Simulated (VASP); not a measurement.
# Se in VASP: a series of runs, part 2 of 2

VASP 6.6.1.

### 6 Single point, PBEsol (14.70 Å³/atom)

This run uses another cell than the first one, of 14.70 Å³/atom.

INCAR

```
SYSTEM = Se
PREC = Accurate
ENCUT = 500
EDIFF = 1E-6
ISMEAR = 0
SIGMA = 0.05
LREAL = .FALSE.
LASPH = .TRUE.
NELM = 120
ALGO = Normal
ISIF = 2
LWAVE = .FALSE.
LCHARG = .TRUE.
GGA = PS
LELF = .TRUE.
LVHAR = .TRUE.
NBANDS = 9
GGA_COMPAT = .FALSE.
```

KPOINTS

```
regular mesh
0
G
  18 18 18
  0 0 0
```

POSCAR

```
Se
1.0
    1.7321537025      1.0000594064      1.4139648267
   -1.7321537025      1.0000594064      1.4139648267
    0.0000000000     -2.0001188129      1.4139648266
Se
1
Direct
    0.0000000000      0.0000000000      0.0000000000
```

Potentials or basis: VASP PAW PBE potentials, release 64 (Se).

Started as:

```sh
cat potpaw_PBE.64/Se/POTCAR > POTCAR
mpirun -np 1 vasp_std > vasp.out
```

OUTCAR:

```text
SYSTEM = Se
   PREC = Accurate
   ENCUT = 500
   EDIFF = 1E-6
   ISMEAR = 0
   LREAL = .FALSE.
   LASPH = .TRUE.
   NELM = 120
   ISIF = 2
   GGA = PS

 ion  position               nearest neighbor table
   1  0.000  0.000  0.000-

  LATTYP: Found a trigonal (rhomboedric) cell.
 ALAT       =     2.4494431605
 COS(alpha) =    -0.0001568562

  Lattice vectors:

 A1 = (   1.7321537025,   1.0000594064,   1.4139648267)
 A2 = (  -1.7321537025,   1.0000594064,   1.4139648267)
 A3 = (   0.0000000000,  -2.0001188129,   1.4139648266)

Analysis of symmetry for initial positions (statically):
=====================================================================
 Subroutine PRICEL returns:
 Original cell was already a primitive cell.

 Routine SETGRP: Setting up the symmetry group for a
 trigonal (rhombohedral) supercell.

 Subroutine GETGRP returns: Found 12 space group operations
 (whereof 12 operations were pure point group operations)
 out of a pool of 12 trial point group operations.

The static configuration has the point symmetry D_3d.

[... 163 lines left out ...]
 fundamental gap:      0.0425334617
 Fermi energy:        11.0068064353

 k-point     1 :       0.0000    0.0000    0.0000
  band No.  band energies     occupation
      1     -10.1476      2.00000
      2      12.9701      0.00000
      3      12.9718      0.00000
      4      12.9718      0.00000
      5      17.6986      0.00000
      6      17.6986      0.00000
      7      21.3779      0.00000
      8      38.1006      0.00000
      9      38.1012      0.00000
[... 265 lines left out ...]
 k-point    24 :      -0.2222    0.0556   -0.0000
  band No.  band energies     occupation
      1      -8.9638      2.00000
      2       5.8948      2.00000
      3      12.9538      0.00000
      4      13.9911      0.00000
      5      19.2518      0.00000
      6      21.6426      0.00000
      7      27.4737      0.00000
      8      29.8733      0.00000
      9      30.8725      0.00000

 [... further k-points ...]

------------------------ aborting loop because EDIFF is reached ----------------------------------------

  FORCE on cell =-STRESS in cart. coord.  units (eV):
  Direction    XX          YY          ZZ          XY          YZ          ZX
  --------------------------------------------------------------------------------------
  -------------------------------------------------------------------------------------
  Total        6.5938689      6.5938689      6.5894938      0.0000000      0.0000000      0.0000000
  in kB      718.8674327    718.8674327    718.3904548      0.0000000      0.0000000      0.0000000
  external PRESSURE =     718.7084401 kB  Pullay stress =       0.0000000 kB

 VOLUME and BASIS-vectors are now :
 -----------------------------------------------------------------------------
  energy-cutoff  :      500.00
  volume of cell :       14.70
      direct lattice vectors                 reciprocal lattice vectors
     1.732153703  1.000059406  1.413964827     0.288657986  0.166656766  0.235743724
    -1.732153703  1.000059406  1.413964827    -0.288657986  0.166656766  0.235743724
     0.000000000 -2.000118813  1.413964827     0.000000000 -0.333313532  0.235743724

 POSITION                                       TOTAL-FORCE (eV/Angst)
 -----------------------------------------------------------------------------------
      0.00000      0.00000      0.00000         0.000000      0.000000      0.000000
 -----------------------------------------------------------------------------------
    total drift:                               -0.000000     -0.000000     -0.000000

  FREE ENERGIE OF THE ION-ELECTRON SYSTEM (eV)
  ---------------------------------------------------
  free  energy   TOTEN  =        -2.6197519708 eV

  energy  without entropy=       -2.6192510169  energy(sigma->0) =       -2.61950149
```

OSZICAR:

```text
N       E                     dE             d eps       ncg     rms          rms(c)
DAV:   1     0.925353115585E+01    0.92535E+01   -0.31465E+03 10648   0.578E+02
DAV:   2    -0.245488500469E+01   -0.11708E+02   -0.11129E+02 14141   0.804E+01
DAV:   3    -0.264889864658E+01   -0.19401E+00   -0.19320E+00 12459   0.921E+00
DAV:   4    -0.264912635985E+01   -0.22771E-03   -0.22770E-03 14189   0.345E-01
DAV:   5    -0.264912645951E+01   -0.99661E-07   -0.99938E-07 12426   0.613E-03    0.935E+00
DAV:   6    -0.262823636991E+01    0.20890E-01   -0.10053E-02 11433   0.510E-01    0.561E+00
DAV:   7    -0.261986065414E+01    0.83757E-02   -0.14626E-02 11325   0.636E-01    0.158E-01
DAV:   8    -0.261976598013E+01    0.94674E-04   -0.21570E-04 11471   0.958E-02    0.391E-02
DAV:   9    -0.261975215954E+01    0.13821E-04   -0.52641E-05 12123   0.377E-02    0.623E-03
DAV:  10    -0.261975197080E+01    0.18873E-06   -0.65442E-07  8837   0.566E-03
   1 F= -.26197520E+01 E0= -.26195015E+01  d E =-.500954E-03
```

It took 31 s on 1 thread of Intel Xeon 8481C, shared host; peak memory 0.18 GiB.

Results:

```
Free energy            : -2.6198 eV
Pressure               : 71.9 GPa
Band gap on the k mesh : zero (bands 3 and 4 overlap by 10.37 eV)
```

Levels at points of the mesh, in eV from the Fermi level:
```
           k point  band 1  band 2  band 3  band 4  band 5  band 6  band 7  band 8
(0.00, 0.00, 0.00)  -21.15    1.96    1.96    1.96    6.69    6.69   10.37   27.09
(0.50, 0.00, 0.00)  -17.12  -11.81    4.90    4.90    9.92   13.90   14.39   14.39
(0.50, 0.50, 0.00)  -12.82   -8.51   -8.50   -0.51    7.72   17.11   17.71   17.71
(0.50, 0.50, 0.50)   -7.88   -5.47   -5.47   -5.46    3.65    3.65    3.66    8.08
```

Caveat: the cell stands under pressure; the PAW data sets were made with another functional, which shifts forces and pressure a little.

### 7 Overview

| task | cell | k mesh | gap on the mesh (eV) | pressure (GPa) |
| --- | --- | --- | --- | --- |
| relaxation of shape and atoms at fixed volume | relaxed from a = 2.628 Å, 1 atom | 16 × 16 × 16 | none | 21.2 |
| single point | a = 2.542 Å, 1 atom | 18 × 18 × 18 | none | 41.4 |
| single point | a = 2.669 Å, 1 atom | 16 × 16 × 16 | none | 14.0 |
| single point | a = 2.785 Å, 1 atom | 16 × 16 × 16 | none | 0.1 |
| single point | a = 2.449 Å, 1 atom | 18 × 18 × 18 | none | 71.9 |

Alike in all rows: level PBEsol; potentials or basis VASP PAW PBE potentials, release 64 (Se); no spin polarisation; cutoff (eV) 500; smearing gaussian 0.05 eV.

Caveats: the PAW data sets were made with another functional, which shifts forces and pressure a little; the cell stands under pressure (at least some runs).

Absolute energies hang on the potentials; compare differences alone.

The gap in the log of VASP goes by the Fermi energy; the results here count the filled bands.